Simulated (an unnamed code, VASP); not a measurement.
# HfS2: VASP beside the unnamed code

File INCAR:

```
SYSTEM = HfS2
PREC = Accurate
ENCUT = 500
EDIFF = 1E-6
ISMEAR = 0
SIGMA = 0.01
LREAL = .FALSE.
LASPH = .TRUE.
NELM = 120
ALGO = Normal
ISIF = 2
LWAVE = .FALSE.
LCHARG = .FALSE.
NBANDS = 18
GGA_COMPAT = .FALSE.
```

Contents of KPOINTS:

```
regular mesh
0
G
  12 12 4
  0 0 0
```

POSCAR

```
HfS2
1.0
    3.6302934612      0.0000000000      0.0000000000
   -1.8151467306      3.1439263606      0.0000000000
    0.0000000000      0.0000000000      5.8783536162
Hf S
1 2
Direct
    0.0000000000      0.0000000000      0.0000000000
    0.3333333333      0.6666666667      0.2446282338
    0.6666666667      0.3333333333      0.7553717662
```

Input for the unnamed code:

```yaml
crystal:
  lattice:
    - [3.6302934612, 0.0, 0.0]
    - [-1.8151467306, 3.1439263606, 0.0]
    - [0.0, 0.0, 5.8783536162]
  atoms:
    - { symbol: Hf, position: [0.0, 0.0, 0.0] }
    - { symbol: S, position: [0.3333333333, 0.6666666667, 0.2446282338] }
    - { symbol: S, position: [0.6666666667, 0.3333333333, 0.7553717662] }
kpoints:
  mp_grid: { grid: [12, 12, 4] }
  band_path:
    path:
      - [0.0, 0.0, 0.0]
      - [0.5, 0.0, 0.0]
      - [0.3333333333, 0.3333333333, 0.0]
      - [0.0, 0.0, 0.5]
      - [0.5, 0.0, 0.5]
      - [0.3333333333, 0.3333333333, 0.5]
      - [-0.083333, 0.002604, 0.002604]
      - [0.0, 0.5, 0.5]
      - [0.0, 0.25, 0.25]
    npoints: 1
hamiltonian:
  xc: lda
scf:
  occupations: { method: fixed }
  n_extra_bands: 4
output:
  forces: true
  stress: true
  eigenvalues: true
```

Alike in both runs: task single point; functional LDA; k mesh 12 × 12 × 4; no spin polarisation.

|  | VASP | unnamed code |
| --- | --- | --- |
| version | VASP 6.6.1 | unnamed code |
| potentials or method | VASP PAW LDA potentials, release 64 (Hf_pv, S) | plane waves, PAW |
| plane-wave cutoff (eV) | 500 | 420 |
| occupations | gaussian, width 0.01 eV | fixed |
| valence electrons in the cell | 22 | 38 |

|  | VASP | unnamed code | unnamed code less VASP |
| --- | --- | --- | --- |
| gap on the k mesh at the Fermi level (eV) | 0.89 | 0.87 | -0.019 |
| pressure (GPa) | -4.3 | -4.0 | +0.32 |
| traceless stress, the component that is largest in VASP (GPa) | 1.10 | 1.08 | -0.016 |
| rms of the force components (eV/Å) | 0.145 | 0.127 | -0.0182 |

LDA's correlation is that of Perdew and Zunger in VASP and of Perdew and Wang (1992) in the unnamed code. Atom by atom the forces differ by 0.018 eV/Å (rms over components). VASP's potentials hold 22 valence electrons a cell and the unnamed code's 38, so a difference there can come from the potentials and not from the codes.

Neither program's run includes spin-orbit coupling.

Run times:

- unnamed code: 1.3 s of wall time on 4 threads of an Intel Xeon Platinum 8488C (Sapphire Rapids), started by `dft run input.yaml --threads 4 --pin off --max-ram 7372MiB --backend cpu --events-out ev --progress --plain --runs-dir out`.

Each run was timed once on a shared host, so it is rough. A run may also have computed things that aren't shown. The unnamed code was a development build.
